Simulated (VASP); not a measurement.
A run of VASP 6.6.1 is set up as follows.

The input INCAR:

```
PREC     = Accurate       # precision mode
ENCUT    = 500            # plane-wave cutoff, eV
EDIFF    = 1E-6           # SCF threshold, eV
ISMEAR   = -1             # smearing method
SIGMA    = 0.15           # smearing width, eV
LREAL    = F              # projectors in reciprocal space
LASPH    = T              # aspherical terms in the spheres
NELM     = 120            # most SCF steps
ALGO     = Normal         # electronic algorithm
ISIF     = 2              # what is computed and relaxed
LWAVE    = F              # write WAVECAR
LCHARG   = F              # write CHGCAR
GGA      = PE             # functional
NBANDS   = 16             # bands
GGA_COMPAT= F
```

Contents of KPOINTS:

```
regular mesh
0
Gamma
  10 10 10
```

POSCAR

```
GaAs
1.0
    0.0000000000      2.8719000000      2.8719000000
    2.8719000000      0.0000000000      2.8719000000
    2.8719000000      2.8719000000      0.0000000000
Ga As
1 1
Direct
    0.0000000000      0.0000000000      0.0000000000
    0.2500000000      0.2500000000      0.2500000000
```

Potentials or basis: VASP PAW PBE potentials, release 64 (Ga_d, As).

Launch:

```console
$ cat potpaw_PBE.64/Ga_d/POTCAR potpaw_PBE.64/As/POTCAR > POTCAR
$ mpirun -np 1 vasp_std > vasp.out
```

Task: Estimate the pressure.

Result: 0.2 GPa.

Task: What does it give for the band gap on the k mesh?

Result: 0.17 eV.

Caveat: semilocal functionals underestimate gaps, and a narrow one can read as zero.

The PBE single point behind this (2 atoms in its input) took 18 s of wall time on one MPI rank of Intel Xeon 8481C. The host was shared with other jobs.
